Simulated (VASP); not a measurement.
# Si9Cl2O16 in VASP: relaxation of the atoms with PBEsol

Aim: the relaxation of the atoms of Si9Cl2O16 with PBEsol.

Program: VASP 6.6.1. These are calculated values, not measurements. Logs are shortened: lines on timing, memory, paths and dates and some standing lists are left out, and cuts for length are marked.

**1. The cell of the first run**

The cell holds a slab with vacuum, 27 atoms: a = 5.846 Å, b = 5.308 Å, c = 15.710 Å, α = 90.00°, β = 90.00°, γ = 90.00°.

**2. Relaxation of the atoms, PBEsol**

Contents of INCAR:

```
SYSTEM = Si9Cl2O16
PREC = Accurate
ENCUT = 520
EDIFF = 1E-6
ISMEAR = -1
SIGMA = 0.05
LREAL = Auto
LASPH = .TRUE.
NELM = 60
ALGO = Normal
ISIF = 2
LWAVE = .FALSE.
LCHARG = .FALSE.
GGA = PS
IBRION = 2
NSW = 80
EDIFFG = -0.03
LUSENCCL = .FALSE.
```

Contents of KPOINTS:

```
Automatic mesh
0
G
  2 2 1
  0 0 0
```

Contents of POSCAR:

```
Si9Cl2O16
1.0
    5.8463590000      0.0000000000      0.0000000000
    0.0000000000      5.3080000000      0.0000000000
    0.0000000000      0.0000000000     15.7098270000
Si O Cl
9 16 2
Selective dynamics
Direct
    0.0000000000      0.0000000000      0.0636544000  F F F
    0.5000000000      0.2500000000      0.0636544000  F F F
    0.5000000000      0.0000000000      0.2497277000  T T T
    0.0000000000      0.2500000000      0.2497277000  T T T
    0.0000000000      0.5000000000      0.0636544000  F F F
    0.5000000000      0.7500000000      0.0636544000  F F F
    0.5000000000      0.5000000000      0.2497277000  T T T
    0.0000000000      0.7500000000      0.2497277000  T T T
    0.8201302000      0.8444625000      0.3991022000  T T T
    0.0000000000      0.0000000000      0.1773824000  T T T
    0.1944000000      0.2500000000      0.0636544000  F F F
    0.5000000000      0.0000000000      0.1359997000  T T T
    0.8056000000      0.2500000000      0.0636544000  F F F
    0.5000000000      0.0000000000      0.3634557000  T T T
    0.6944000000      0.2500000000      0.2497277000  T T T
    0.0000000000      0.0000000000      0.3220730000  T T T
    0.3056000000      0.2500000000      0.2497277000  T T T
    0.0000000000      0.5000000000      0.1773824000  T T T
    0.1944000000      0.7500000000      0.0636544000  F F F
    0.5000000000      0.5000000000      0.1359997000  T T T
    0.8056000000      0.7500000000      0.0636544000  F F F
    0.5000000000      0.5000000000      0.3634557000  T T T
    0.6944000000      0.7500000000      0.2497277000  T T T
    0.0000000000      0.5000000000      0.3220730000  T T T
    0.3056000000      0.7500000000      0.2497277000  T T T
    1.0004007000      1.0870560000      0.4785429000  T T T
    0.6398598000      0.6018689000      0.4785429000  T T T
```

Potentials or basis: VASP PAW PBE potentials, release 64 (Si, O, Cl).

The run is started by

```console
$ cat potpaw_PBE.64/Si/POTCAR potpaw_PBE.64/O/POTCAR potpaw_PBE.64/Cl/POTCAR > POTCAR
$ mpirun -np 1 vasp_std > vasp.out
```

OUTCAR:

```text
SYSTEM = Si9Cl2O16
   PREC = Accurate
   ENCUT = 520
   EDIFF = 1E-6
   ISMEAR = -1
   LREAL = Auto
   LASPH = .TRUE.
   NELM = 60
   ISIF = 2
   GGA = PS
   IBRION = 2
   NSW = 80
   EDIFFG = -0.03

 ion  position               nearest neighbor table
   1  0.000  0.000  0.064-  11 1.75  13 1.75  19 1.75  21 1.75  10 1.79   5 2.65   5 2.65
   2  0.500  0.250  0.064-  12 1.75  20 1.75  13 1.79  11 1.79   6 2.65   6 2.65
   3  0.500  0.000  0.250-  15 1.75  17 1.75  23 1.75  25 1.75  12 1.79  14 1.79   7 2.65   7 2.65
                             9 3.11
   4  0.000  0.250  0.250-  10 1.75  16 1.75  18 1.75  24 1.75  15 1.79  17 1.79   8 2.65   8 2.65

   5  0.000  0.500  0.064-  11 1.75  13 1.75  19 1.75  21 1.75  18 1.79   1 2.65   1 2.65
   6  0.500  0.750  0.064-  12 1.75  20 1.75  19 1.79  21 1.79   2 2.65   2 2.65
   7  0.500  0.500  0.250-  15 1.75  17 1.75  23 1.75  25 1.75  20 1.79  22 1.79   3 2.65   3 2.65

   8  0.000  0.750  0.250-  10 1.75  16 1.75  18 1.75  24 1.75  23 1.79  25 1.79   9 2.62   4 2.65
                             4 2.65
   9  0.820  0.844  0.399-  16 1.80  26 2.08  27 2.08  14 2.12  24 2.43  23 2.51   8 2.62   3 3.11

  10  0.000  0.000  0.177-   4 1.75   8 1.75   1 1.79
  11  0.194  0.250  0.064-   1 1.75   5 1.75   2 1.79
  12  0.500  0.000  0.136-   2 1.75   6 1.75   3 1.79
  13  0.806  0.250  0.064-   1 1.75   5 1.75   2 1.79
  14  0.500  0.000  0.363-   3 1.79   9 2.12
  15  0.694  0.250  0.250-   3 1.75   7 1.75   4 1.79
  16  0.000  0.000  0.322-   4 1.75   8 1.75   9 1.80
  17  0.306  0.250  0.250-   3 1.75   7 1.75   4 1.79
  18  0.000  0.500  0.177-   4 1.75   8 1.75   5 1.79
  19  0.194  0.750  0.064-   1 1.75   5 1.75   6 1.79
  20  0.500  0.500  0.136-   2 1.75   6 1.75   7 1.79
  21  0.806  0.750  0.064-   1 1.75   5 1.75   6 1.79
  22  0.500  0.500  0.363-   7 1.79  27 2.06
  23  0.694  0.750  0.250-   3 1.75   7 1.75   8 1.79   9 2.51
  24  0.000  0.500  0.322-   4 1.75   8 1.75   9 2.43
  25  0.306  0.750  0.250-   3 1.75   7 1.75   8 1.79
  26  0.000  0.087  0.479-   9 2.08
  27  0.640  0.602  0.479-  22 2.06   9 2.08

  LATTYP: Found a simple orthorhombic cell.
 ALAT       =     5.3080000000
 B/A-ratio  =     1.1014240769
 C/A-ratio  =     2.9596509043

  Lattice vectors:

 A1 = (   0.0000000000,  -5.3080000000,   0.0000000000)
 A2 = (   5.8463590000,   0.0000000000,   0.0000000000)
 A3 = (   0.0000000000,   0.0000000000,  15.7098270000)

Analysis of symmetry for initial positions (statically):
=====================================================================
 Subroutine PRICEL returns:
 Original cell was already a primitive cell.

 Routine SETGRP: Setting up the symmetry group for a
 simple orthorhombic supercell.

 Subroutine GETGRP returns: Found  1 space group operations
 (whereof  1 operations were pure point group operations)
 out of a pool of  8 trial point group operations.

The static configuration has the point symmetry C_1 .

Analysis of symmetry for dynamics (positions and initial velocities):
=====================================================================
 Subroutine PRICEL returns:
 Original cell was already a primitive cell.

 Routine SETGRP: Setting up the symmetry group for a
 simple orthorhombic supercell.

 Subroutine GETGRP returns: Found  1 space group operations
 (whereof  1 operations were pure point group operations)
 out of a pool of  8 trial point group operations.

The dynamic configuration has the point symmetry C_1 .

Analysis of constrained symmetry for selective dynamics:
=====================================================================
 Subroutine PRICEL returns:
 Original cell was already a primitive cell.

 Routine SETGRP: Setting up the symmetry group for a
 simple orthorhombic supercell.

 Subroutine GETGRP returns: Found  1 space group operations
 (whereof  1 operations were pure point group operations)
 out of a pool of  8 trial point group operations.

The constrained configuration has the point symmetry C_1 .

 Subroutine INISYM returns: Found  1 space group operations
 (whereof  1 operations are pure point group operations),
 and found     1 'primitive' translations

----------------------------------------------------------------------------------------

                                     Primitive cell

  volume of cell :     487.5148

[... 42 lines left out ...]
                 4           4
                 5           5
                 6           6
[... 19 lines left out ...]
                26          26
                27          27

----------------------------------------------------------------------------------------

 KPOINTS: Automatic mesh

Automatic generation of k-mesh.
 Grid dimensions read from file:
 generate k-points for:    2    2    1

 Generating k-lattice:

  Cartesian coordinates                     Fractional coordinates (reciprocal lattice)
     0.085523315  0.000000000  0.000000000     0.500000000  0.000000000  0.000000000
     0.000000000  0.094197438  0.000000000     0.000000000  0.500000000  0.000000000
     0.000000000  0.000000000  0.063654425     0.000000000  0.000000000  1.000000000

  Length of vectors
     0.085523315  0.094197438  0.063654425

  Shift w.r.t. Gamma in fractional coordinates (k-lattice)
     0.000000000  0.000000000  0.000000000

 Subroutine IBZKPT returns following result:
 ===========================================

 Found      4 irreducible k-points:

 Following reciprocal coordinates:
            Coordinates               Weight
  0.000000  0.000000  0.000000      1.000000
  0.500000  0.000000  0.000000      1.000000
  0.000000  0.500000  0.000000      1.000000
  0.500000  0.500000  0.000000      1.000000
   k-points           NKPTS =      4   k-points in BZ     NKDIM =      4   number of bands    NBANDS=     87
   number of dos      NEDOS =    301   number of ions     NIONS =     27
   total plane-waves  NPLWV = 230400
   dimension x,y,z NGX =    48 NGY =   40 NGZ =  120
   dimension x,y,z NGXF=    96 NGYF=   80 NGZF=  240
   ions per type =               9  16   2
   NGX,Y,Z   is equivalent  to a cutoff of  13.65, 12.53, 12.70 a.u.
   NGXF,Y,Z  is equivalent  to a cutoff of  27.30, 25.06, 25.40 a.u.
 SYSTEM =  Si9Cl2O16
   PREC   = accura    normal or accurate (medium, high low for compatibility)
   ISTART =      0    job   : 0-new  1-cont  2-samecut
   ICHARG =      2    charge: 1-file 2-atom 10-const
   ISPIN  =      1    spin polarized calculation?
   LNONCOLLINEAR =      F non collinear calculations
   LSORBIT =      F    spin-orbit coupling
   LASPH  =      T    aspherical Exc in radial PAW
   ENCUT  =  520.0 eV  38.22 Ry    6.18 a.u.  10.87  9.87 29.21*2*pi/ulx,y,z
   NELM   =     60;   NELMIN=  2; NELMDL= -5     # of ELM steps
   EDIFF  = 0.1E-05   stopping-criterion for ELM
   LREAL  =      T    real-space projection
   EDIFFG = -.3E-01   stopping-criterion for IOM
   NSW    =     80    number of steps for IOM
   IBRION =      2    ionic relax: 0-MD 1-quasi-New 2-CG
   NFREE  =      1    steps in history (QN), initial steepest desc. (CG)
   ISIF   =      2    stress and relaxation
   ISYM   =      2    0-nonsym 1-usesym 2-fastsym
   POTIM  = 0.5000    time-step for ionic-motion
   TEBEG  =    0.0;   TEEND  =   0.0 temperature during run
   PSTRESS=    0.0 pullay stress
   NELECT =     146.0000    total number of electrons
   NUPDOWN=      -1.0000    fix difference up-down
   EMIN   =  10.00;   EMAX   =-10.00  energy-range for DOS
   EFERMI =   0.00;   METHOD = LEGACY
   ISMEAR =    -1;   SIGMA  =   0.05  broadening in eV -4-tet -1-fermi 0-gaus
   EFERMI_NEDOS =   21; number of points for ismear=-14 and -15
   IALGO  =     38    algorithm
   IMIX   =      4    mixing-type and parameters
     AMIX     =   0.40;   BMIX     =  1.00
     AMIX_MAG =   1.60;   BMIX_MAG =  1.00
  volume/ion in A,a.u.               =      18.06       121.85
  Fermi-wavevector in a.u.,A,eV,Ry     =   1.095292  2.069801 16.322422  1.199664
  Thomas-Fermi vector in A             =   2.231613
   LORBIT       =      0    0 simple, 1 ext, 2 COOP (PROOUT), +10 PAW based schemes
   GGA     = PS    functional components
   LHFCALC =     F    Hartree Fock is set to
   AEXX    =    0.0000 exact exchange contribution
   IVDW    =     0    specifies the selected vdW correction
   LEPSILON=     F    determine dielectric tensor
   LRPA    =     F    only Hartree local field effects (RPA)
 conjugate gradient relaxation of ions
 non-spin polarized calculation
  energy-cutoff  :      520.00
  volume of cell :      487.51
 maximum number of plane-waves:     13160
 NGX is ok and might be reduce to    48

--------------------------------------- Ionic step        1  -------------------------------------------

 number of electron     145.9999945 magnetization

 Free energy of the ion-electron system (eV)
  ---------------------------------------------------
  ext. energy  EPLUGINS =         0.00000000
  ---------------------------------------------------
  free energy    TOTEN  =      -190.00080301 eV

  energy without entropy =     -189.89199383  energy(sigma->0) =     -189.94639842

------------------------ aborting loop because EDIFF is reached ----------------------------------------

  FORCE on cell =-STRESS in cart. coord.  units (eV):
  Direction    XX          YY          ZZ          XY          YZ          ZX
  --------------------------------------------------------------------------------------
  -------------------------------------------------------------------------------------
  Total       16.8857916      3.0487122     15.8528059      1.2122421      0.3126364     -1.2866563
  in kB       55.4937676     10.0193424     52.0989447      3.9839342      1.0274539     -4.2284904
  external PRESSURE =      39.2040183 kB  Pullay stress =       0.0000000 kB
[... 164 lines left out ...]
  FREE ENERGIE OF THE ION-ELECTRON SYSTEM (eV)
  ---------------------------------------------------
  free  energy   TOTEN  =      -192.4396618193 eV

  energy  without entropy=     -192.3363505901  energy(sigma->0) =     -192.38800620

[... ionic steps 4 to 69 ...]

--------------------------------------- Ionic step       70  -------------------------------------------

 number of electron     145.9999984 magnetization

------------------------ aborting loop because EDIFF is reached ----------------------------------------
[... 117 lines left out ...]
--------------------------------------- Ionic step       72  -------------------------------------------

 number of electron     145.9999984 magnetization

 Free energy of the ion-electron system (eV)
  ---------------------------------------------------
  ext. energy  EPLUGINS =         0.00000000
  ---------------------------------------------------
  free energy    TOTEN  =      -194.88090111 eV

  energy without entropy =     -194.81008398  energy(sigma->0) =     -194.84549255

 E-fermi :   1.3085     XC(G=0):  -7.0422

 val. band max:        1.1640655884   @ k =   0.5000   0.5000   0.0000
 cond. band min:       1.3333372542   @ k =   0.5000   0.0000   0.0000
 fundamental gap:      0.1692716658
 Fermi energy:         1.3085153734

 k-point     1 :       0.0000    0.0000    0.0000
  band No.  band energies     occupation
      1     -23.1086      2.00000
      2     -21.5664      2.00000
      3     -20.9374      2.00000
      4     -20.9045      2.00000
      5     -20.0369      2.00000
      6     -19.9945      2.00000
[... 341 lines left out ...]
     84       7.5547      0.00000
     85       8.1424      0.00000
 [bands above 85 left out]

------------------------ aborting loop because EDIFF is reached ----------------------------------------

  FORCE on cell =-STRESS in cart. coord.  units (eV):
  Direction    XX          YY          ZZ          XY          YZ          ZX
  --------------------------------------------------------------------------------------
  -------------------------------------------------------------------------------------
  Total       17.2351888      7.3411461     -0.5825437     -0.5475879      0.0510354     -0.4242385
  in kB       56.6420328     24.1260739     -1.9144821     -1.7996028      0.1677238     -1.3942251
  external PRESSURE =      26.2845415 kB  Pullay stress =       0.0000000 kB
[... 42 lines left out ...]
  FREE ENERGIE OF THE ION-ELECTRON SYSTEM (eV)
  ---------------------------------------------------
  free  energy   TOTEN  =      -194.8809011139 eV

  energy  without entropy=     -194.8100839834  energy(sigma->0) =     -194.84549255

 reached required accuracy - stopping structural energy minimisation
```

Wall time 52 min (1 × NVIDIA H100 80GB with 1 thread of Intel Xeon Platinum 8481C at 2.70GHz (Sapphire Rapids), shared host); peak memory 1.4 GiB.

What came out:

```yaml
Free_energy: -194.8809 eV
Energy_gained_by_relaxing: 180.7 meV/atom
Ionic_steps: 72
Band_gap_on_the_k_mesh: zero (bands 73 and 74 overlap by 0.26 eV)
```

Step by step:
```tsv
step	energy change (eV)	largest force on free atoms (eV/Å)	pressure (GPa)
1	0.0000	3.8281	3.92
3	-2.4389	3.5371	4.26
5	-3.0439	2.2135	4.13
7	-3.2940	2.2595	4.34
9	-3.6154	1.6262	4.40
11	-3.8412	1.0635	4.55
13	-4.0273	0.7408	4.45
15	-4.1563	0.6738	3.93
17	-4.2610	0.4753	3.49
19	-4.3554	0.5528	3.23
21	-4.4443	0.4528	3.15
23	-4.5130	0.4119	3.17
25	-4.5628	0.3471	3.19
27	-4.5914	0.2930	3.19
29	-4.6120	0.2912	3.21
31	-4.6323	0.2867	3.25
33	-4.6534	0.3121	3.21
35	-4.6723	0.3340	3.08
37	-4.6993	0.3240	2.79
39	-4.7175	0.2670	2.60
41	-4.7359	0.2878	2.51
43	-4.7534	0.2178	2.52
45	-4.7716	0.3420	2.56
47	-4.8051	0.2294	2.58
49	-4.8256	0.2082	2.61
51	-4.8404	0.2244	2.65
53	-4.8511	0.1553	2.76
55	-4.8585	0.1412	2.78
57	-4.8666	0.1454	2.74
59	-4.8744	0.1032	2.65
61	-4.8768	0.0710	2.63
63	-4.8782	0.0703	2.65
65	-4.8790	0.0428	2.65
67	-4.8794	0.0396	2.66
69	-4.8797	0.0381	2.65
71	-4.8799	0.0378	2.63
72	-4.8801	0.0275	2.63
```

Final structure:
```xyz
27
Lattice="5.8464 0.0000 0.0000 0.0000 5.3080 0.0000 0.0000 0.0000 15.7098" Properties=species:S:1:pos:R:3 pbc="T T T"
Si    0.0000    0.0000    1.0000
Si    2.9232    1.3270    1.0000
Si    2.9675    0.0066    4.1563
Si    0.0116    1.3623    4.0191
Si    0.0000    2.6540    1.0000
Si    2.9232    3.9810    1.0000
Si    2.9562    2.6530    4.4793
Si    0.0075    3.9337    4.0268
Si    4.6751    0.0799    6.5944
O     0.0381    5.3037    2.8035
O     1.1365    1.3270    1.0000
O     2.9085    5.3059    2.0839
O     4.7098    1.3270    1.0000
O     3.2134    0.0625    5.8600
O     4.0666    1.3534    3.8766
O     5.7436    5.2787    5.2000
O     1.8103    1.3117    4.0516
O     0.0561    2.6559    2.7209
O     1.1365    3.9810    1.0000
O     2.9078    2.6547    1.9692
O     4.7098    3.9810    1.0000
O     3.0923    2.5878    6.0741
O     4.0580    3.9539    3.9074
O     5.8413    2.6466    5.0691
O     1.8151    3.9973    4.0808
Cl    5.7294    1.4242    7.6603
Cl    4.4767    4.0348    8.0764
```

Caveat: the k points lie up to 0.59 Å⁻¹ apart; there is no dipole correction, which matters where the two faces differ; the PAW data sets were made with another functional, which shifts forces and pressure a little.

The gap in the log of VASP goes by the Fermi energy; the results here count the filled bands.